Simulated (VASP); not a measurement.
# Na (Pm-3m) in VASP: single point with PBEsol+D3(BJ)

Aim: the single point of Na with PBEsol+D3(BJ).

Everything below comes from runs of VASP 6.6.1. Logs are shortened: lines on timing, memory, paths and dates and some standing lists are left out, and cuts for length are marked.

## 1. The cell of the first run

The structure is cubic, space group Pm-3m (No. 221). Conventional cell: a = 4.648 Å, b = 4.648 Å, c = 4.648 Å, α = 90.00°, β = 90.00°, γ = 90.00°.

## 2. Single point, PBEsol+D3(BJ)

INCAR

```
PREC     = Accurate       # precision mode
ENCUT    = 500            # plane-wave cutoff, eV
EDIFF    = 1E-6           # SCF threshold, eV
ISMEAR   = -1             # smearing method
SIGMA    = 0.1            # smearing width, eV
LREAL    = F              # projectors in reciprocal space
LASPH    = T              # aspherical terms in the spheres
NELM     = 120            # most SCF steps
ALGO     = Normal         # electronic algorithm
ISIF     = 2              # what is computed and relaxed
LWAVE    = F              # write WAVECAR
LCHARG   = T              # write CHGCAR
GGA      = PS             # functional
IVDW     = 12             # dispersion correction
LELF     = T              # ELF
LVHAR    = T            
NBANDS   = 10             # bands
GGA_COMPAT= F
```

KPOINTS

```
Automatic mesh
0
Gamma
  5 5 5
```

POSCAR

```
Na
1.0
    4.6479810000      0.0000000000      0.0000000000
    0.0000000000      4.6479810000      0.0000000000
    0.0000000000      0.0000000000      4.6479810000
Na
1
Direct
    0.0000000000      0.0000000000      0.0000000000
```

Potentials or basis: VASP PAW PBE potentials, release 64 (Na_pv).

Started as:

```
$ cat potpaw_PBE.64/Na_pv/POTCAR > POTCAR
$ mpirun -np 1 vasp_std > vasp.out
```

OUTCAR:

```text
PREC = Accurate
   ENCUT = 500
   EDIFF = 1E-6
   ISMEAR = -1
   LREAL = F
   LASPH = T
   NELM = 120
   ISIF = 2
   GGA = PS
   IVDW = 12
 IVDW          = 12

 ion  position               nearest neighbor table
   1  0.000  0.000  0.000-

  LATTYP: Found a simple cubic cell.
 ALAT       =     4.6479810000

  Lattice vectors:

 A1 = (   4.6479810000,   0.0000000000,   0.0000000000)
 A2 = (   0.0000000000,   4.6479810000,   0.0000000000)
 A3 = (   0.0000000000,   0.0000000000,   4.6479810000)

Analysis of symmetry for initial positions (statically):
=====================================================================
 Subroutine PRICEL returns:
 Original cell was already a primitive cell.

 Routine SETGRP: Setting up the symmetry group for a
 simple cubic supercell.

 Subroutine GETGRP returns: Found 48 space group operations
 (whereof 48 operations were pure point group operations)
 out of a pool of 48 trial point group operations.

The static configuration has the point symmetry O_h .

Analysis of symmetry for dynamics (positions and initial velocities):
=====================================================================
 Subroutine PRICEL returns:
 Original cell was already a primitive cell.

 Routine SETGRP: Setting up the symmetry group for a
 simple cubic supercell.

 Subroutine GETGRP returns: Found 48 space group operations
 (whereof 48 operations were pure point group operations)
 out of a pool of 48 trial point group operations.

The dynamic configuration has the point symmetry O_h .

 Subroutine INISYM returns: Found 48 space group operations
 (whereof 48 operations are pure point group operations),
 and found     1 'primitive' translations

----------------------------------------------------------------------------------------

                                     Primitive cell

  volume of cell :     100.4137

  direct lattice vectors                    reciprocal lattice vectors
     4.647981000  0.000000000  0.000000000     0.215147179  0.000000000  0.000000000
     0.000000000  4.647981000  0.000000000     0.000000000  0.215147179  0.000000000
     0.000000000  0.000000000  4.647981000     0.000000000  0.000000000  0.215147179

  length of vectors
     4.647981000  4.647981000  4.647981000     0.215147179  0.215147179  0.215147179

  position of ions in fractional coordinates (direct lattice)
     0.000000000  0.000000000  0.000000000

  ion indices of the primitive-cell ions
   primitive index   ion index
                 1           1

----------------------------------------------------------------------------------------

 KPOINTS: Automatic mesh

Automatic generation of k-mesh.
 Grid dimensions read from file:
 generate k-points for:    5    5    5

 Generating k-lattice:

  Cartesian coordinates                     Fractional coordinates (reciprocal lattice)
     0.043029436  0.000000000  0.000000000     0.200000000  0.000000000  0.000000000
     0.000000000  0.043029436  0.000000000     0.000000000  0.200000000  0.000000000
     0.000000000  0.000000000  0.043029436     0.000000000  0.000000000  0.200000000

  Length of vectors
     0.043029436  0.043029436  0.043029436

  Shift w.r.t. Gamma in fractional coordinates (k-lattice)
     0.000000000  0.000000000  0.000000000

 Subroutine IBZKPT returns following result:
 ===========================================

 Found     10 irreducible k-points:

 Following reciprocal coordinates:
            Coordinates               Weight
  0.000000  0.000000  0.000000      1.000000
  0.200000  0.000000  0.000000      6.000000
  0.400000  0.000000  0.000000      6.000000
  0.200000  0.200000  0.000000     12.000000
  0.400000  0.200000  0.000000     24.000000
  0.400000  0.400000  0.000000     12.000000
  0.200000  0.200000  0.200000      8.000000
  0.400000  0.200000  0.200000     24.000000
  0.400000  0.400000  0.200000     24.000000
  0.400000  0.400000  0.400000      8.000000
   k-points           NKPTS =     10   k-points in BZ     NKDIM =     10   number of bands    NBANDS=     10
   number of dos      NEDOS =    301   number of ions     NIONS =      1
   total plane-waves  NPLWV =  46656
   dimension x,y,z NGX =    36 NGY =   36 NGZ =   36
   dimension x,y,z NGXF=    72 NGYF=   72 NGZF=   72
   ions per type =               1
   NGX,Y,Z   is equivalent  to a cutoff of  12.88, 12.88, 12.88 a.u.
   NGXF,Y,Z  is equivalent  to a cutoff of  25.75, 25.75, 25.75 a.u.
 SYSTEM =  unknown system
   PREC   = accura    normal or accurate (medium, high low for compatibility)
   ISTART =      0    job   : 0-new  1-cont  2-samecut
   ICHARG =      2    charge: 1-file 2-atom 10-const
   ISPIN  =      1    spin polarized calculation?
   LNONCOLLINEAR =      F non collinear calculations
   LSORBIT =      F    spin-orbit coupling
   LASPH  =      T    aspherical Exc in radial PAW
   ENCUT  =  500.0 eV  36.75 Ry    6.06 a.u.   8.47  8.47  8.47*2*pi/ulx,y,z
   NELM   =    120;   NELMIN=  2; NELMDL= -5     # of ELM steps
   EDIFF  = 0.1E-05   stopping-criterion for ELM
   LREAL  =      F    real-space projection
   EDIFFG = 0.1E-04   stopping-criterion for IOM
   NSW    =      0    number of steps for IOM
   IBRION =     -1    ionic relax: 0-MD 1-quasi-New 2-CG
   NFREE  =      0    steps in history (QN), initial steepest desc. (CG)
   ISIF   =      2    stress and relaxation
   ISYM   =      2    0-nonsym 1-usesym 2-fastsym
   POTIM  = 0.5000    time-step for ionic-motion
   TEBEG  =    0.0;   TEEND  =   0.0 temperature during run
   PSTRESS=    0.0 pullay stress
   NELECT =       7.0000    total number of electrons
   NUPDOWN=      -1.0000    fix difference up-down
   EMIN   =  10.00;   EMAX   =-10.00  energy-range for DOS
   EFERMI =   0.00;   METHOD = LEGACY
   ISMEAR =    -1;   SIGMA  =   0.10  broadening in eV -4-tet -1-fermi 0-gaus
   EFERMI_NEDOS =   21; number of points for ismear=-14 and -15
   IALGO  =     38    algorithm
   IMIX   =      4    mixing-type and parameters
     AMIX     =   0.40;   BMIX     =  1.00
     AMIX_MAG =   1.60;   BMIX_MAG =  1.00
  volume/ion in A,a.u.               =     100.41       677.63
  Fermi-wavevector in a.u.,A,eV,Ry     =   0.673767  1.273235  6.176530  0.453962
  Thomas-Fermi vector in A             =   1.750285
   LORBIT       =      0    0 simple, 1 ext, 2 COOP (PROOUT), +10 PAW based schemes
   GGA     = PS    functional components
   LHFCALC =     F    Hartree Fock is set to
   AEXX    =    0.0000 exact exchange contribution
   IVDW    =    12    specifies the selected vdW correction
   LEPSILON=     F    determine dielectric tensor
   LRPA    =     F    only Hartree local field effects (RPA)
 non-spin polarized calculation
  energy-cutoff  :      500.00
  volume of cell :      100.41
 maximum number of plane-waves:      2569
 NGX is ok and might be reduce to    36
   NGX = 17   NGY = 17   NGZ = 17

 number of electron       7.0000021 magnetization

 Free energy of the ion-electron system (eV)
  ---------------------------------------------------
  ext. energy  EPLUGINS =         0.00000000
  ---------------------------------------------------
  free energy    TOTEN  =        -0.86926306 eV

  energy without entropy =       -0.83049127  energy(sigma->0) =       -0.84987717

 E-fermi :  -1.5716     XC(G=0):  -4.3725

 val. band max:       -1.7813368102   @ k =   0.4000   0.2000   0.0000
 cond. band min:      -1.5049793757   @ k =   0.4000   0.2000   0.2000
 fundamental gap:      0.2763574345
 Fermi energy:        -1.5716411889

 k-point     1 :       0.0000    0.0000    0.0000
  band No.  band energies     occupation
      1     -27.2380      2.00000
      2     -27.2380      2.00000
      3     -27.2380      2.00000
      4      -3.1350      2.00000
      5       3.6103      0.00000
      6       3.6103      0.00000
      7       3.6103      0.00000
      8       3.6419      0.00000
      9       3.6419      0.00000
     10       4.7029      0.00000

 k-point     2 :       0.2000    0.0000    0.0000
  band No.  band energies     occupation
      1     -27.2384      2.00000
      2     -27.2380      2.00000
      3     -27.2380      2.00000
      4      -2.8586      1.99999
      5       1.3264      0.00000
      6       3.8640      0.00000
      7       3.8640      0.00000
      8       3.8975      0.00000
      9       4.5989      0.00000
     10       6.7598      0.00000

 k-point     3 :       0.4000    0.0000    0.0000
  band No.  band energies     occupation
      1     -27.2392      2.00000
      2     -27.2379      2.00000
      3     -27.2379      2.00000
      4      -2.0581      1.98469
      5      -0.5430      0.00007
      6       4.5791      0.00000
      7       4.5853      0.00000
      8       4.5853      0.00000
      9       5.4311      0.00000
     10       6.1241      0.00000

 k-point     4 :       0.2000    0.2000    0.0000
  band No.  band energies     occupation
      1     -27.2384      2.00000
      2     -27.2384      2.00000
      3     -27.2379      2.00000
      4      -2.5824      1.99992
      5       1.4825      0.00000
      6       1.7185      0.00000
      7       4.1170      0.00000
      8       4.4911      0.00000
      9       5.7709      0.00000
     10       6.8235      0.00000

 k-point     5 :       0.4000    0.2000    0.0000
  band No.  band energies     occupation
      1     -27.2391      2.00000
      2     -27.2384      2.00000
      3     -27.2379      2.00000
      4      -1.7813      1.78121
      5      -0.2759      0.00000
      6       2.3714      0.00000
      7       3.8530      0.00000
      8       4.8350      0.00000
      9       5.4000      0.00000
     10       6.3780      0.00000

 k-point     6 :       0.4000    0.4000    0.0000
  band No.  band energies     occupation
      1     -27.2391      2.00000
      2     -27.2391      2.00000
      3     -27.2378      2.00000
      4      -0.9752      0.00512
      5       0.4110      0.00000
      6       0.5941      0.00000
      7       2.0259      0.00000
      8       5.5424      0.00000
      9       6.2113      0.00000
     10       7.0363      0.00000

 k-point     7 :       0.2000    0.2000    0.2000
  band No.  band energies     occupation
      1     -27.2384      2.00000
      2     -27.2384      2.00000
      3     -27.2384      2.00000
      4      -2.3063      1.99871
      5       1.7401      0.00000
      6       1.7401      0.00000
      7       2.1568      0.00000
      8       5.9059      0.00000
      9       5.9059      0.00000
     10       6.0815      0.00000

 k-point     8 :       0.4000    0.2000    0.2000
  band No.  band energies     occupation
      1     -27.2391      2.00000
      2     -27.2383      2.00000
      3     -27.2383      2.00000
      4      -1.5050      0.67851
      5      -0.0096      0.00000
      6       2.4609      0.00000
      7       2.8460      0.00000
      8       4.1106      0.00000
      9       4.2171      0.00000
     10       6.7219      0.00000

 k-point     9 :       0.4000    0.4000    0.2000
  band No.  band energies     occupation
      1     -27.2390      2.00000
      2     -27.2390      2.00000
      3     -27.2383      2.00000
      4      -0.6994      0.00033
      5       0.6697      0.00000
      6       0.8643      0.00000
      7       2.2837      0.00000
      8       3.4836      0.00000
      9       4.8267      0.00000
     10       5.0032      0.00000

 k-point    10 :       0.4000    0.4000    0.4000
  band No.  band energies     occupation
      1     -27.2390      2.00000
      2     -27.2390      2.00000
      3     -27.2390      2.00000
      4       0.1064      0.00000
      5       1.3987      0.00000
      6       1.3987      0.00000
      7       1.8672      0.00000
      8       3.0182      0.00000
      9       3.0182      0.00000
     10       3.1953      0.00000

------------------------ aborting loop because EDIFF is reached ----------------------------------------

 Edisp (eV)   -0.38061

 E8    (eV) :    -0.2697

  FORCE on cell =-STRESS in cart. coord.  units (eV):
  Direction    XX          YY          ZZ          XY          YZ          ZX
  --------------------------------------------------------------------------------------
  -------------------------------------------------------------------------------------
  Total      -0.47510    -0.47510    -0.47510     0.00000     0.00000    -0.00000
  in kB      -7.58055    -7.58055    -7.58055     0.00000     0.00000    -0.00000
  external pressure =       -7.58 kB  Pullay stress =        0.00 kB

 VOLUME and BASIS-vectors are now :
 -----------------------------------------------------------------------------
  energy-cutoff  :      500.00
  volume of cell :      100.41
      direct lattice vectors                 reciprocal lattice vectors
     4.647981000  0.000000000  0.000000000     0.215147179  0.000000000  0.000000000
     0.000000000  4.647981000  0.000000000     0.000000000  0.215147179  0.000000000
     0.000000000  0.000000000  4.647981000     0.000000000  0.000000000  0.215147179

 POSITION                                       TOTAL-FORCE (eV/Angst)
 -----------------------------------------------------------------------------------
      0.00000      0.00000      0.00000         0.000000      0.000000      0.000000
 -----------------------------------------------------------------------------------
    total drift:                                0.000000     -0.000000     -0.000000

  FREE ENERGIE OF THE ION-ELECTRON SYSTEM (eV)
  ---------------------------------------------------
  free  energy   TOTEN  =        -1.2498739889 eV

  energy  without entropy=       -1.2111021998  energy(sigma->0) =       -1.23048809
```

It took 14 s on 1 thread of Intel Xeon 8259CL, shared host; peak memory 0.19 GiB.

Results:

- Free energy: -1.2499 eV
- Pressure: -0.8 GPa
- Dispersion energy per atom: -0.381 eV

Levels at points of the mesh, in eV from the Fermi level:
| k point | band 1 | band 2 | band 3 | band 4 | band 5 | band 6 | band 7 | band 8 |
| --- | --- | --- | --- | --- | --- | --- | --- | --- |
| (0.00, 0.00, 0.00) | -25.67 | -25.67 | -25.67 | -1.56 | 5.18 | 5.18 | 5.18 | 5.21 |

Caveat: the PAW data sets were made with another functional, which shifts forces and pressure a little; pairwise dispersion overbinds metals, which lowers pressure and volume.
